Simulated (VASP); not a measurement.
# CO2 (Pa-3) in VASP: electric field gradients with PBE

Aim: the electric field gradients of CO2 with PBE.

Everything below comes from runs of VASP 6.6.1. Logs are shortened: lines on timing, memory, paths and dates and some standing lists are left out, and cuts for length are marked.

**1. The cell of the first run**

It takes space group Pa-3 (No. 205, cubic). Conventional cell: a = 5.497 Å, b = 5.497 Å, c = 5.497 Å, α = 90.00°, β = 90.00°, γ = 90.00°. C (site symmetry -3) has 2 O at 1.17 Å within 1.6 Å. O (site symmetry 3) has 1 C at 1.17 Å within 1.6 Å.

**2. Electric field gradients, PBE**

INCAR reads:

```
PREC     = Accurate       # precision mode
ENCUT    = 1000           # plane-wave cutoff, eV
EDIFF    = 1E-8           # SCF threshold, eV
ISMEAR   = -1             # smearing method
SIGMA    = 0.02           # smearing width, eV
LREAL    = F              # projectors in reciprocal space
LASPH    = T              # aspherical terms in the spheres
NELM     = 120            # most SCF steps
ALGO     = Normal         # electronic algorithm
ISIF     = 2              # what is computed and relaxed
LWAVE    = F              # write WAVECAR
LCHARG   = F              # write CHGCAR
GGA      = PE             # functional
LEFG     = T            
NBANDS   = 44             # bands
GGA_COMPAT= F
```

KPOINTS reads:

```
regular mesh
0
Gamma
  4 4 4
```

POSCAR reads:

```
CO2
1.0
    5.4970732800      0.0000000000      0.0000000000
    0.0000000000      5.4970732800      0.0000000000
    0.0000000000      0.0000000000      5.4970732800
C O
4 8
Direct
    0.0000000000      0.0000000000      0.0000000000
    0.5000000000      0.0000000000      0.5000000000
    0.5000000000      0.5000000000      0.0000000000
    0.0000000000      0.5000000000      0.5000000000
    0.1225369800      0.1225369800      0.1225369800
    0.3774630200      0.8774630200      0.6225369800
    0.6225369800      0.3774630200      0.8774630200
    0.8774630200      0.6225369800      0.3774630200
    0.8774630200      0.8774630200      0.8774630200
    0.6225369800      0.1225369800      0.3774630200
    0.3774630200      0.6225369800      0.1225369800
    0.1225369800      0.3774630200      0.6225369800
```

Potentials or basis: VASP PAW PBE potentials, release 64 (C_h, O_h).

Launch:

```sh
> cat potpaw_PBE.64/C_h/POTCAR potpaw_PBE.64/O_h/POTCAR > POTCAR
> mpirun -np 1 vasp_std > vasp.out
```

OUTCAR:

```text
PREC = Accurate
   ENCUT = 1000
   EDIFF = 1E-8
   ISMEAR = -1
   LREAL = F
   LASPH = T
   NELM = 120
   ISIF = 2
   GGA = PE

 ion  position               nearest neighbor table
   1  0.000  0.000  0.000-   5 1.17   9 1.17
   2  0.500  0.000  0.500-   6 1.17  10 1.17
   3  0.500  0.500  0.000-   7 1.17  11 1.17
   4  0.000  0.500  0.500-   8 1.17  12 1.17
   5  0.123  0.123  0.123-   1 1.17
   6  0.377  0.877  0.623-   2 1.17
   7  0.623  0.377  0.877-   3 1.17
   8  0.877  0.623  0.377-   4 1.17
   9  0.877  0.877  0.877-   1 1.17
  10  0.623  0.123  0.377-   2 1.17
  11  0.377  0.623  0.123-   3 1.17
  12  0.123  0.377  0.623-   4 1.17

  LATTYP: Found a simple cubic cell.
 ALAT       =     5.4970732800

  Lattice vectors:

 A1 = (   5.4970732800,   0.0000000000,   0.0000000000)
 A2 = (   0.0000000000,   5.4970732800,   0.0000000000)
 A3 = (   0.0000000000,   0.0000000000,   5.4970732800)

Analysis of symmetry for initial positions (statically):
=====================================================================
 Subroutine PRICEL returns:
 Original cell was already a primitive cell.

 Routine SETGRP: Setting up the symmetry group for a
 simple cubic supercell.

 Subroutine GETGRP returns: Found 24 space group operations
 (whereof  6 operations were pure point group operations)
 out of a pool of 48 trial point group operations.

The static configuration has the point symmetry S_6 .
 The point group associated with its full space group is T_h .

Analysis of symmetry for dynamics (positions and initial velocities):
=====================================================================
 Subroutine PRICEL returns:
 Original cell was already a primitive cell.

 Routine SETGRP: Setting up the symmetry group for a
 simple cubic supercell.

 Subroutine GETGRP returns: Found 24 space group operations
 (whereof  6 operations were pure point group operations)
 out of a pool of 48 trial point group operations.

The dynamic configuration has the point symmetry S_6 .
 The point group associated with its full space group is T_h .

 Subroutine INISYM returns: Found 24 space group operations
 (whereof  6 operations are pure point group operations),
 and found     1 'primitive' translations

----------------------------------------------------------------------------------------

                                     Primitive cell

  volume of cell :     166.1095

  direct lattice vectors                    reciprocal lattice vectors
     5.497073280  0.000000000  0.000000000     0.181914984  0.000000000  0.000000000
     0.000000000  5.497073280  0.000000000     0.000000000  0.181914984  0.000000000
     0.000000000  0.000000000  5.497073280     0.000000000  0.000000000  0.181914984

  length of vectors
     5.497073280  5.497073280  5.497073280     0.181914984  0.181914984  0.181914984

  position of ions in fractional coordinates (direct lattice)
     0.000000000  0.000000000  0.000000000
     0.500000000  0.000000000  0.500000000
     0.500000000  0.500000000  0.000000000
     0.000000000  0.500000000  0.500000000
     0.122536980  0.122536980  0.122536980
     0.377463020  0.877463020  0.622536980
     0.622536980  0.377463020  0.877463020
     0.877463020  0.622536980  0.377463020
     0.877463020  0.877463020  0.877463020
     0.622536980  0.122536980  0.377463020
     0.377463020  0.622536980  0.122536980
     0.122536980  0.377463020  0.622536980

  ion indices of the primitive-cell ions
   primitive index   ion index
                 1           1
                 2           2
                 3           3
                 4           4
                 5           5
                 6           6
                 7           7
                 8           8
                 9           9
                10          10
                11          11
                12          12

----------------------------------------------------------------------------------------

 KPOINTS: regular mesh

Automatic generation of k-mesh.
 Grid dimensions read from file:
 generate k-points for:    4    4    4

 Generating k-lattice:
[... 47 lines left out ...]
   NELM   =    120;   NELMIN=  2; NELMDL= -5     # of ELM steps
   EDIFF  = 0.1E-07   stopping-criterion for ELM
   LREAL  =      F    real-space projection
   EDIFFG = 0.1E-06   stopping-criterion for IOM
   NSW    =      0    number of steps for IOM
   IBRION =     -1    ionic relax: 0-MD 1-quasi-New 2-CG
   NFREE  =      0    steps in history (QN), initial steepest desc. (CG)
   ISIF   =      2    stress and relaxation
   ISYM   =      2    0-nonsym 1-usesym 2-fastsym
   POTIM  = 0.5000    time-step for ionic-motion
   TEBEG  =    0.0;   TEEND  =   0.0 temperature during run
   PSTRESS=    0.0 pullay stress
   NELECT =      64.0000    total number of electrons
   NUPDOWN=      -1.0000    fix difference up-down
   EMIN   =  10.00;   EMAX   =-10.00  energy-range for DOS
   EFERMI =   0.00;   METHOD = LEGACY
   ISMEAR =    -1;   SIGMA  =   0.02  broadening in eV -4-tet -1-fermi 0-gaus
   EFERMI_NEDOS =   21; number of points for ismear=-14 and -15
   IALGO  =     38    algorithm
   IMIX   =      4    mixing-type and parameters
     AMIX     =   0.40;   BMIX     =  1.00
     AMIX_MAG =   1.60;   BMIX_MAG =  1.00
  volume/ion in A,a.u.               =      13.84        93.41
  Fermi-wavevector in a.u.,A,eV,Ry     =   1.191251  2.251138 19.307743  1.419079
  Thomas-Fermi vector in A             =   2.327317
   LORBIT       =      0    0 simple, 1 ext, 2 COOP (PROOUT), +10 PAW based schemes
   GGA     = PE    functional components
   LHFCALC =     F    Hartree Fock is set to
   AEXX    =    0.0000 exact exchange contribution
   IVDW    =     0    specifies the selected vdW correction
   LEPSILON=     F    determine dielectric tensor
   LRPA    =     F    only Hartree local field effects (RPA)
 non-spin polarized calculation
  energy-cutoff  :     1000.00
  volume of cell :      166.11
 maximum number of plane-waves:     11992
 NGX is ok and might be reduce to    60

 number of electron      64.0000001 magnetization

 Free energy of the ion-electron system (eV)
  ---------------------------------------------------
  ext. energy  EPLUGINS =         0.00000000
  ---------------------------------------------------
  free energy    TOTEN  =       -93.06729844 eV

  energy without entropy =      -93.06729844  energy(sigma->0) =      -93.06729844

 E-fermi :  -2.1865     XC(G=0):  -8.1750

 val. band max:       -2.7172851127   @ k =   0.0000   0.0000   0.0000
 cond. band min:       4.1574572471   @ k =   0.0000   0.0000   0.0000
 fundamental gap:      6.8747423598
 Fermi energy:        -2.1864875549

 k-point     1 :       0.0000    0.0000    0.0000
  band No.  band energies     occupation
      1     -23.3301      2.00000
      2     -23.0653      2.00000
      3     -23.0653      2.00000
      4     -23.0653      2.00000
      5     -22.1572      2.00000
      6     -22.1572      2.00000
[... 506 lines left out ...]
     43       7.1336      0.00000
     44       7.1336      0.00000

------------------------ aborting loop because EDIFF is reached ----------------------------------------

  FORCE on cell =-STRESS in cart. coord.  units (eV):
  Direction    XX          YY          ZZ          XY          YZ          ZX
  --------------------------------------------------------------------------------------
  -------------------------------------------------------------------------------------
  Total        2.6244931      2.6244931      2.6244931      0.0000000     -0.0000000     -0.0000000
  in kB       25.3140388     25.3140388     25.3140388      0.0000000     -0.0000000     -0.0000000
  external PRESSURE =      25.3140388 kB  Pullay stress =       0.0000000 kB

 VOLUME and BASIS-vectors are now :
 -----------------------------------------------------------------------------
  energy-cutoff  :     1000.00
  volume of cell :      166.11
      direct lattice vectors                 reciprocal lattice vectors
     5.497073280  0.000000000  0.000000000     0.181914984  0.000000000  0.000000000
     0.000000000  5.497073280  0.000000000     0.000000000  0.181914984  0.000000000
     0.000000000  0.000000000  5.497073280     0.000000000  0.000000000  0.181914984

 POSITION                                       TOTAL-FORCE (eV/Angst)
 -----------------------------------------------------------------------------------
      0.00000      0.00000      0.00000         0.000000     -0.000000      0.000000
      2.74854      0.00000      2.74854         0.000000     -0.000000      0.000000
      2.74854      2.74854      0.00000         0.000000     -0.000000      0.000000
      0.00000      2.74854      2.74854         0.000000     -0.000000      0.000000
      0.67359      0.67359      0.67359         0.072457      0.072457      0.072457
      2.07494      4.82348      3.42213        -0.072457     -0.072457      0.072457
      3.42213      2.07494      4.82348         0.072457     -0.072457     -0.072457
      4.82348      3.42213      2.07494        -0.072457      0.072457     -0.072457
      4.82348      4.82348      4.82348        -0.072457     -0.072457     -0.072457
      3.42213      0.67359      2.07494         0.072457      0.072457     -0.072457
      2.07494      3.42213      0.67359        -0.072457      0.072457      0.072457
      0.67359      2.07494      3.42213         0.072457     -0.072457      0.072457
 -----------------------------------------------------------------------------------
    total drift:                                0.000000      0.000000      0.000000

  FREE ENERGIE OF THE ION-ELECTRON SYSTEM (eV)
  ---------------------------------------------------
  free  energy   TOTEN  =       -93.0672984403 eV

  energy  without entropy=      -93.0672984403  energy(sigma->0) =      -93.06729844

 Electric field gradients (V/A^2)
---------------------------------------------------------------------
 ion       V_xx      V_yy      V_zz      V_xy      V_xz      V_yz
---------------------------------------------------------------------
   1      -0.000    -0.000     0.000   -25.619   -25.619   -25.619
   2      -0.000    -0.000     0.000   -25.619    25.619    25.619
   3      -0.000    -0.000     0.000    25.619    25.619   -25.619
   4       0.000    -0.000     0.000    25.619   -25.619    25.619
   5      -0.000     0.000     0.000    33.327    33.327    33.327
   6      -0.000     0.000     0.000    33.327   -33.327   -33.327
   7      -0.000     0.000     0.000   -33.327   -33.327    33.327
   8      -0.000     0.000     0.000   -33.327    33.327   -33.327
   9      -0.000     0.000     0.000    33.327    33.327    33.327
  10      -0.000     0.000     0.000    33.327   -33.327   -33.327
  11      -0.000     0.000     0.000   -33.327   -33.327    33.327
  12      -0.000     0.000     0.000   -33.327    33.327   -33.327
---------------------------------------------------------------------

 Electric field gradients after diagonalization (V/A^2)
 (convention: |V_zz| > |V_xx| > |V_yy|)
----------------------------------------------------------------------
 ion       V_xx      V_yy      V_zz     asymmetry (V_yy - V_xx)/ V_zz
----------------------------------------------------------------------
   1      25.619    25.619   -51.238       0.000
   2      25.619    25.619   -51.238       0.000
   3      25.619    25.619   -51.238       0.000
   4      25.619    25.619   -51.238       0.000
   5     -33.327   -33.327    66.655       0.000
   6     -33.327   -33.327    66.655       0.000
   7     -33.327   -33.327    66.655       0.000
   8     -33.327   -33.327    66.655       0.000
   9     -33.327   -33.327    66.655       0.000
  10     -33.327   -33.327    66.655       0.000
  11     -33.327   -33.327    66.655       0.000
  12     -33.327   -33.327    66.655       0.000
----------------------------------------------------------------------

           NMR quadrupolar parameters

 Cq : quadrupolar parameter    Cq=e*Q*V_zz/h
 eta: asymmetry parameters     (V_yy - V_xx)/ V_zz
 Q  : nuclear electric quadrupole moment in mb (millibarn)
----------------------------------------------------------------------
 ion       Cq(MHz)       eta       Q (mb)
----------------------------------------------------------------------
   1      -0.124       0.000       1.000
   2      -0.124       0.000       1.000
   3      -0.124       0.000       1.000
   4      -0.124       0.000       1.000
   5       0.161       0.000       1.000
   6       0.161       0.000       1.000
   7       0.161       0.000       1.000
   8       0.161       0.000       1.000
   9       0.161       0.000       1.000
  10       0.161       0.000       1.000
  11       0.161       0.000       1.000
  12       0.161       0.000       1.000
----------------------------------------------------------------------
```

Run time: 3.1 min. Hardware: 1 thread of Intel Xeon Platinum 8488C (Sapphire Rapids), shared host; peak memory 0.58 GiB.

What came out:

```yaml
Free_energy: -93.0673 eV
Pressure: 2.5 GPa
Largest_force: 0.125 eV/Å
Band_gap_on_the_k_mesh: 6.87 eV
Largest_electric_field_gradient_by_atom: C -51.2; O +66.7 V/Å²
```

Forces in eV/Å, atoms in the order of the input:
```
C    0.000  0.000  0.000
C    0.000  0.000  0.000
C    0.000  0.000  0.000
C    0.000  0.000  0.000
O    0.072  0.072  0.072
O   -0.072 -0.072  0.072
O    0.072 -0.072 -0.072
O   -0.072  0.072 -0.072
O   -0.072 -0.072 -0.072
O    0.072  0.072 -0.072
O   -0.072  0.072  0.072
O    0.072 -0.072  0.072
```

Electric field gradients, principal values (V/Å²):
```
atom    least   middle  greatest (by size)
 1 C   25.619   25.619             -51.238
 2 C   25.619   25.619             -51.238
 3 C   25.619   25.619             -51.238
 4 C   25.619   25.619             -51.238
 5 O  -33.327  -33.327              66.655
 6 O  -33.327  -33.327              66.655
 7 O  -33.327  -33.327              66.655
 8 O  -33.327  -33.327              66.655
 9 O  -33.327  -33.327              66.655
10 O  -33.327  -33.327              66.655
11 O  -33.327  -33.327              66.655
12 O  -33.327  -33.327              66.655
```

Caveat: this functional lacks dispersion, which holds the molecules together, so the pressure and a relaxed volume are unreliable; without QUAD_EFG the Cq values of the log hold for a quadrupole moment of 1 mb, not for the nuclei.
